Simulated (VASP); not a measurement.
P, 1 atom in the cell. Symmetry: Im-3m, No. 229, cubic system. Conventional cell: a = 2.490 Å, b = 2.490 Å, c = 2.490 Å, α = 90.00°, β = 90.00°, γ = 90.00°. Within 2.9 Å of P (site symmetry m-3m) lie 14 P at 2.16 to 2.49 Å. This isn't the form of P at room conditions, which is orthorhombic.

- Program: VASP 6.6.1
- Task: relaxation of cell and atoms
- Functional: PBEsol
- Potentials or basis: VASP PAW PBE potentials, release 64 (P)
- Cutoff: 500 eV
- k mesh: 24 × 24 × 24
- Occupations: gaussian, width 0.1 eV
- Spin: no spin polarisation
- Target pressure: 300 GPa
- Dipole correction: no
- Further INCAR settings: ALGO = Normal; EDIFF = 1e-07; IBRION = 2; EDIFFG = -0.004; NSW = 70; ISIF = 3

Potentials or basis: VASP PAW PBE potentials, release 64 (P).

Command:

```sh
$ cat potpaw_PBE.64/P/POTCAR > POTCAR
$ mpirun -np 1 vasp_std > vasp.out
```

Hardware: 1 thread of Intel Xeon 8481C, with other jobs on the host.

Task: How long does it take, and how much memory?

Result: Wall time 56 s on 1 thread of Intel Xeon 8481C, with other jobs on the host, peak memory 0.13 GiB. Counts: scf iterations 78, k points 413, ion steps 15.
